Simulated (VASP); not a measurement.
Ga2PN: single point with PBE

Crystal: Ga2PN.

```
N P Ga
1.0
     1.76122    1.01684    5.81678
    -1.76122    1.01684    5.81678
     0.00000   -2.03368    5.81678
N P Ga
1 1 2
Direct
  0.00071 0.00071 0.00071
  0.50122 0.50122 0.50122
  0.63539 0.63539 0.63539
  0.11268 0.11268 0.11268
```

```yaml
Program: VASP 6.6.1
Task: single point
Functional: PBE
Potentials_or_basis: VASP PAW PBE potentials, release 64 (N, P, Ga_d)
Cutoff: 600 eV
k_mesh: 2 × 2 × 2
Occupations: fermi-dirac, width 0.02 eV
Spin: no spin polarisation
Dipole_correction: no
Further_INCAR_settings: ALGO = Normal; EDIFF = 1e-06; NBANDS = 26
```

| Item | Value |
| --- | --- |
| Pressure | 9.5 GPa |
| Largest force | 1.217 eV/Å |
| Band gap on the k mesh | zero (filled and empty bands touch) |

Forces in eV/Å, atoms in the order of the input:
```
N    0.000  0.000  0.196
P    0.000  0.000  0.553
Ga   0.000  0.000  0.467
Ga   0.000  0.000 -1.217
```

Stress tensor (GPa, compression positive):
```
12.50  0.00  0.00
 0.00 12.50  0.00
 0.00  0.00  3.52
```

Levels at points of the mesh, in eV from the Fermi level:
```tsv
k point	band 16	band 17	band 18	band 19	band 20	band 21
(0.00, 0.00, 0.00)	-1.01	-0.58	0.00	0.00	3.78	4.85
(0.50, 0.00, 0.00)	-3.90	-3.02	-2.03	2.32	3.09	3.61
(0.50, 0.50, 0.00)	-3.38	-1.74	-1.46	0.86	2.22	2.48
(0.50, 0.50, 0.50)	-1.91	-0.22	-0.22	1.13	3.55	4.65
```

It took 33 s on 1 thread of Intel Xeon 8481C, with other jobs on the host, peak memory 0.34 GiB.

Caveat: the k points lie up to 1.05 Å⁻¹ apart, too coarse for converged energies, forces and pressures; semilocal functionals underestimate gaps, and a narrow one can read as zero; forces of over 1 eV/Å act on the atoms, so gaps and moduli don't describe the material at rest.
